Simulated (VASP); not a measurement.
A run of VASP 6.6.1 is set up as follows.

File INCAR:

```
SYSTEM = Co
ALGO     = Normal         ! electronic algorithm
EDIFF    = 1E-7           ! SCF threshold, eV
ENCUT    = 520            ! plane-wave cutoff, eV
ISIF     = 2              ! what is computed and relaxed
ISMEAR   = -1             ! smearing method
LASPH    = .TRUE.         ! aspherical terms in the spheres
LCHARG   = .FALSE.        ! write CHGCAR
LREAL    = .FALSE.        ! projectors in reciprocal space
LWAVE    = .FALSE.        ! write WAVECAR
NBANDS   = 16             ! bands
NELM     = 80             ! most SCF steps
PREC     = Accurate       ! precision mode
SIGMA    = 0.1            ! smearing width, eV
```

The input KPOINTS:

```
k-points
0
G
  25 25 13
  0 0 0
```

The input POSCAR:

```
Co
1.0
    2.3337936500      0.0000000000      0.0000000000
   -1.1668968250      2.0211245881      0.0000000000
    0.0000000000      0.0000000000      3.7597252902
Co
2
Direct
    0.3333333333      0.6666666667      0.2500000000
    0.6666666667      0.3333333333      0.7500000000
```

Potentials or basis: VASP PAW LDA potentials, release 64 (Co).

Launch:

```bash
$ cat potpaw_LDA.64/Co/POTCAR > POTCAR
$ mpirun -np 1 vasp_std > vasp.out
```

Task: Predict the pressure.

Result: 30.1 GPa.

Task: Predict the band gap on the k mesh.

Result: Zero (band 9 reaches 13.75 eV, above the bottom of band 10 at 11.79 eV).

Stress tensor (GPa, compression positive):
```
29.85  0.00  0.00
 0.00 29.85  0.00
 0.00  0.00 30.46
```

Caveat: the run has no spin polarisation. Spin polarisation is off, so any magnetic state and its effect on volume and gap are missing.

Cost: the LDA single point behind this (2 atoms in its input) took 77 s (wall time) on one MPI rank of AMD EPYC 7R13 (Zen 3). The host was shared, so the time is rough.
